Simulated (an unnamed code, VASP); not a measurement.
ZrC in VASP and in the unnamed code

The input POSCAR:

```
ZrC
1.0
    0.0000000000      2.3345629349      2.3345629349
    2.3345629349      0.0000000000      2.3345629349
    2.3345629349      2.3345629349      0.0000000000
Zr C
1 1
Direct
    0.0000000000      0.0000000000      0.0000000000
    0.5000000000      0.5000000000      0.5000000000
```

INCAR.step1

```
  ALGO = Normal
  EDIFF = 1E-5
  ENCUT = 660
  GGA = PE
  GGA_COMPAT = False
  ISMEAR = 0
  LASPH = True
  LCHARG = False
  LREAL = False
  LWAVE = True
  NBANDS = 15
  NELM = 120
  PREC = Accurate
  SIGMA = 0.1
```

The input INCAR.step2:

```
  ALGO = Normal
  EDIFF = 1E-6
  ENCUT = 660
  GGA_COMPAT = False
  ISIF = 2
  ISMEAR = 0
  ISTART = 1
  LASPH = True
  LCHARG = False
  LMIXTAU = True
  LREAL = False
  LWAVE = False
  METAGGA = R2SCAN
  NBANDS = 15
  NELM = 120
  PREC = Accurate
  SIGMA = 0.1
```

The input KPOINTS:

```
k-points
0
Gamma
  16 16 16
```

Input for the unnamed code:

```yaml
crystal:
  lattice:
    - [0.0, 2.3345629349, 2.3345629349]
    - [2.3345629349, 0.0, 2.3345629349]
    - [2.3345629349, 2.3345629349, 0.0]
  atoms:
    - { symbol: Zr, position: [0.0, 0.0, 0.0] }
    - { symbol: C, position: [0.5, 0.5, 0.5] }
basis:
  ecutwfc: 500
kpoints:
  mp_grid: { grid: [16, 16, 16] }
  band_path:
    path:
      - [0.0, 0.0, 0.0]
      - [0.5, 0.0, 0.5]
      - [0.625, 0.25, 0.625]
      - [0.375, 0.375, 0.75]
      - [0.5, 0.5, 0.5]
      - [0.5, 0.25, 0.75]
      - [0.0, 0.25, 0.25]
    npoints: 1
hamiltonian:
  xc: r2scan
scf:
  occupations: { method: gaussian, width: 0.1 }
  n_extra_bands: 4
output:
  forces: true
  stress: true
  eigenvalues: true
```

Alike in both runs: task single point; functional r2SCAN; k mesh 16 × 16 × 16; occupations gaussian, width 0.1 eV; no spin polarisation.

|  | VASP | unnamed code |
| --- | --- | --- |
| version | VASP 6.6.1 | unnamed code |
| potentials or method | VASP PAW PBE potentials, release 64 (Zr_sv, C) | scalar-relativistic, plane waves, PAW |
| plane-wave cutoff (eV) | 660 | 500 |
| valence electrons in the cell | 16 | 16 |

The unnamed code gave:

- gap on the k mesh at the Fermi level (eV): none
- pressure (GPa): 6.6

Q: Which values does VASP return?

A: gap on the k mesh at the Fermi level (eV): none; pressure (GPa): 6.7.

VASP's potentials were made for PBE, not for r2SCAN. A gap of «none» marks a metal or a gap that the smearing closes.

How long it took:

|  | VASP | unnamed code |
| --- | --- | --- |
| wall time | not given | 7.6 s |
| run on | 1 core | 1 thread |
| processor | Intel Xeon 8259CL | Arm Neoverse V1 |
| launch command | `mpirun -np 1 vasp_std > vasp.out` | `dft run input.yaml --threads 1 --pin off --max-ram 2560MiB --backend cpu --events-out ev --progress --plain --runs-dir out` |

Each time is that of a single run on a host shared with other jobs, which can slow it. A time includes anything else that the run computed. The unnamed code was a development build. These times show the scale of the cost.
